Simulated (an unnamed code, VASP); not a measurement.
TiH4: VASP beside the unnamed code

```xyz
10
Lattice="3.0039 0.0000 0.0000 0.0540 5.1247 0.0000 0.0831 0.0750 5.2617" Properties=species:S:1:pos:R:3 pbc="T T T"
Ti    0.0875    2.3976    0.0253
Ti    1.6226    2.4585    2.5763
H     0.3878    4.3660    5.0377
H     1.7693    4.4016    2.4382
H     2.5479    4.2311    0.1023
H     1.2824    4.3235    3.0762
H     1.6677    2.6952    4.3465
H     0.1134    3.1368    1.7170
H     0.1382    1.5639    3.4450
H     1.5947    1.5114    0.9130
```

Change from the starting cell: the structure that the rattled cell fell into.

Alike in both runs: task single point; functional PBE; k mesh 6 × 4 × 4; occupations gaussian, width 0.1 eV; no spin polarisation.

```csv
,VASP,unnamed code
version,VASP 6.6.1,unnamed code
potentials or method,"VASP PAW PBE potentials, release 64 (Ti_sv, H)","scalar-relativistic, plane waves, PAW"
plane-wave cutoff (eV),520,420
valence electrons in the cell,32,32
```

The unnamed code gave:

* gap on the k mesh at the Fermi level (eV): none
* pressure (GPa): -0.4
* traceless stress, the component that is largest in VASP (GPa): 1.84
* rms of the force components (eV/Å): 0.110

**Question.** Which values does VASP return?

**Answer.** gap on the k mesh at the Fermi level (eV): none; pressure (GPa): -0.5; traceless stress, the component that is largest in VASP (GPa): 1.80; rms of the force components (eV/Å): 0.109.

Atom by atom the forces differ by 0.004 eV/Å (rms over components). A gap of «none» marks a metal or a gap that the smearing closes.

How long it took:

|  | VASP | unnamed code |
| --- | --- | --- |
| wall time | not given | 8.1 s |
| run on | 1 core | 1 thread |
| processor | Intel Xeon 8259CL | Arm Neoverse V2 |
| launch command | `mpirun -np 1 vasp_std > vasp.out` | `dft run input.yaml --threads 1 --pin off --max-ram 2048MiB --backend cpu --events-out ev --progress --plain --runs-dir out` |

Each time is that of a single run on a host shared with other jobs, which can slow it. A run may also have computed things that aren't shown. The unnamed code was a development build. These times show the scale of the cost.
